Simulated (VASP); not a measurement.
Wanted: the native input for a VASP 6.6.1 run.

* Task: single point
* Functional: LDA
* Potentials or basis: VASP PAW LDA potentials, release 64 (Cu)
* Cutoff: 600 eV
* k mesh: 16 × 16 × 16
* Occupations: fermi-dirac, width 0.15 eV
* Spin: no spin polarisation
* Dipole correction: no
* Further INCAR settings: ALGO = Normal; EDIFF = 1e-06; NBANDS = 12

The structure of Cu lies in POSCAR:

```
Cu
1.0
   -1.3982064875      1.3982064875      1.3982064875
    1.3982064875     -1.3982064875      1.3982064875
    1.3982064875      1.3982064875     -1.3982064875
Cu
1
Direct
    0.0000000000      0.0000000000      0.0000000000
```

This isn't the form of Cu at room conditions, which is fcc.

These files were run (other wordings do the same):

INCAR

```
SYSTEM = Cu
PREC = Accurate ; ENCUT = 600
EDIFF = 1E-6 ; ISMEAR = -1
SIGMA = 0.15 ; LREAL = .FALSE.
LASPH = .TRUE. ; NELM = 120
ALGO = Normal ; ISIF = 2
LWAVE = .FALSE. ; LCHARG = .FALSE.
GGA = CA ; NBANDS = 12
GGA_COMPAT = .FALSE.
```

KPOINTS

```
regular mesh
0
G
  16 16 16
  0 0 0
```

Potentials or basis: VASP PAW LDA potentials, release 64 (Cu).

Launch:

```console
$ cat potpaw_LDA.64/Cu/POTCAR > POTCAR
$ mpirun -np 1 vasp_std > vasp.out
```

Results of the run:

```
Pressure               : 0.9 GPa
Band gap on the k mesh : zero (an odd number of electrons rules out a gap without spin polarisation)
```

Wall time 12 s on 1 thread of Intel Xeon 8481C, on a shared host, peak memory 0.13 GiB.
